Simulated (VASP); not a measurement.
Runs of VASP 6.6.1 on PaS. The structure is that of space group P-6m2 (No. 187), or close to it. The cells are those of the table. 

```tsv
task	cell	k mesh	cutoff (eV)	gap on the mesh (eV)	pressure (GPa)	moment (μB)
single point	a = 3.727, b = 3.727, c = 3.904 Å, angles 90.0, 90.0, 120.0°, 2 atoms	10 × 10 × 8	520	none	-7.7	0.00
single point	a = 3.811, b = 3.811, c = 3.720 Å, angles 90.0, 90.0, 120.0°, 2 atoms	6 × 6 × 6	520	none	(b)	0.71
single point	a = 3.718, b = 3.718, c = 3.925 Å, angles 90.0, 90.0, 120.0°, 2 atoms	6 × 6 × 6	520	none	-6.4	0.74
relaxation of shape and atoms at fixed volume	relaxed from a = 3.718, b = 3.718, c = 3.925 Å, angles 90.0, 90.0, 120.0°, 2 atoms	10 × 10 × 8	600	none	-7.7	0.00
relaxation of shape and atoms at fixed volume	relaxed from a = 3.726, b = 3.726, c = 3.908 Å, angles 90.0, 90.0, 120.0°, 2 atoms	6 × 6 × 6	600	none	-6.6	(a)
relaxation of shape and atoms at fixed volume	relaxed from a = 3.732, b = 3.732, c = 3.910 Å, angles 90.0, 90.0, 120.0°, 2 atoms	10 × 10 × 8	600	none	-8.1	0.00
```

Alike in all rows: level PBE+U; potentials or basis VASP PAW PBE potentials, release 64 (Pa, S); spin collinear; Pa f U = 3.0 eV; smearing gaussian 0.05 eV.

**Question.** Estimate the missing entries.

**Answer.** (a) 0.76; (b) -5.3.

Caveats: spin-orbit coupling is left out, which moves the levels of the heavy elements; the cell stands under tension (at least some runs).

A k mesh can miss the band edges, and the runs leave out spin-orbit coupling on Pa.

A gap of «none» marks levels without a gap at the run's occupations.

Wall-clock times with 2 atoms in the input: PBE+U single point (3 runs), 53 s to 2.9 min each; PBE+U cell relaxation (3 runs), 2 to 6.9 min each. They ran on one MPI rank of various AMD EPYC and Intel Xeon processors. Launch command: `mpirun -np 1 vasp_std > vasp.out`. The times give a sense of scale, and aren't a controlled comparison. The hosts were shared with other jobs, which can slow a run.
